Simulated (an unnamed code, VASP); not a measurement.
## SiO2: VASP beside the unnamed code

```xyz
6
Lattice="-2.4773 2.4773 3.6557 2.4773 -2.4773 3.6557 2.4773 2.4773 -3.6557" Properties=species:S:1:pos:R:3 pbc="T T T"
Si    0.0000    2.4773    1.8278
Si    0.0000    0.0000    0.0000
O    -0.4795    3.7159    0.9139
O    -1.2386    1.9978    2.7418
O     1.2386    2.9568    2.7418
O     0.4795    1.2386    0.9139
```

Alike in both runs: task relaxation of cell and atoms; functional PBE; dispersion D3(BJ); k mesh 8 × 8 × 8; occupations fermi-dirac, width 0.05 eV; no spin polarisation.

|  | VASP | unnamed code |
| --- | --- | --- |
| version | VASP 6.6.1 | unnamed code |
| potentials or method | VASP PAW PBE potentials, release 64 (Si, O) | unnamed-code PAW |
| plane-wave cutoff (eV) | 600 | 420 |
| valence electrons in the cell | 32 | 32 |

The unnamed code gave:

| Property | Result |
| --- | --- |
| gap on the k mesh at the Fermi level, each at its own relaxed structure (eV) | 5.93 |
| relaxed volume (Å³/atom) | 14.68 |
| relaxed length of the cell vector where the two differ most in proportion (Å) | 5.045 |

Estimate VASP's values.

gap on the k mesh at the Fermi level, each at its own relaxed structure (eV): 5.93; relaxed volume (Å³/atom): 14.66; relaxed length of the cell vector where the two differ most in proportion (Å): 5.047.

Noted on the unnamed code's run: the plane-wave basis is chosen anew once the cell has moved, so the energies of steps on either side of that aren't comparable.

Time and hardware:

|  | VASP | unnamed code |
| --- | --- | --- |
| wall time | not given | 49 s |
| run on | 1 core | 2 threads |
| processor | virtual AMD Turin | Arm Neoverse V2 |
| launch command | `mpirun -np 1 vasp_std > vasp.out` | `dft run input.yaml --threads 2 --pin off --max-ram 5632MiB --backend cpu --events-out ev --progress --plain --runs-dir out` |

Each time is that of a single run on a host shared with other jobs, which can slow it. The unnamed code's time covers its whole relaxation, of 9 steps. The unnamed code was a development build.
